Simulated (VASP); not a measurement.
Here is a VASP 6.6.1 calculation.

Contents of INCAR:

```
SYSTEM = MgO
PREC = Accurate
ENCUT = 520
EDIFF = 1E-6
ISMEAR = 0
SIGMA = 0.01
LREAL = .FALSE.
LASPH = .TRUE.
NELM = 120
ALGO = Normal
ISIF = 2
LWAVE = .FALSE.
LCHARG = .FALSE.
GGA = PS
NBANDS = 26
GGA_COMPAT = .FALSE.
```

The input KPOINTS:

```
Automatic mesh
0
G
  3 3 2
  0 0 0
```

File POSCAR:

```
MgO
1.0
    6.9727557200      0.0000000000      0.0000000000
   -1.7431889300      3.0192918000      0.0000000000
    0.0000000000      0.0000000000      4.1780412200
Mg O
4 4
Direct
    0.3336302236      0.3407554050      0.7544305654
    0.1657711374      0.6528010973      0.2457914956
    0.8365068955      0.3449289002      0.7562843049
    0.6683340320      0.6590260670      0.2547198421
    0.3352822179      0.3336815607      0.2628336922
    0.1690166389      0.6549873715      0.7523264694
    0.8315900675      0.3444264645      0.2466835404
    0.6576664364      0.6706854236      0.7211017894
```

Potentials or basis: VASP PAW PBE potentials, release 64 (Mg, O).

Command:

```console
$ cat potpaw_PBE.64/Mg/POTCAR potpaw_PBE.64/O/POTCAR > POTCAR
$ mpirun -np 1 vasp_std > vasp.out
```

(1) What does it give for the band gap on the k mesh?

(2) What does it give for the pressure?

(3) Predict the largest force.

## Answers

(1) 3.28 eV.

(2) 1.7 GPa.

(3) 1.911 eV/Å.

Caveat: the k points lie up to 0.75 Å⁻¹ apart; the PAW data sets were made with another functional, which shifts forces and pressure a little.

Time and hardware: the PBEsol single point behind this (8 atoms in its input) took 33 s (wall time) on one MPI rank of Intel Xeon 8259CL. The host was shared, so the time is rough.
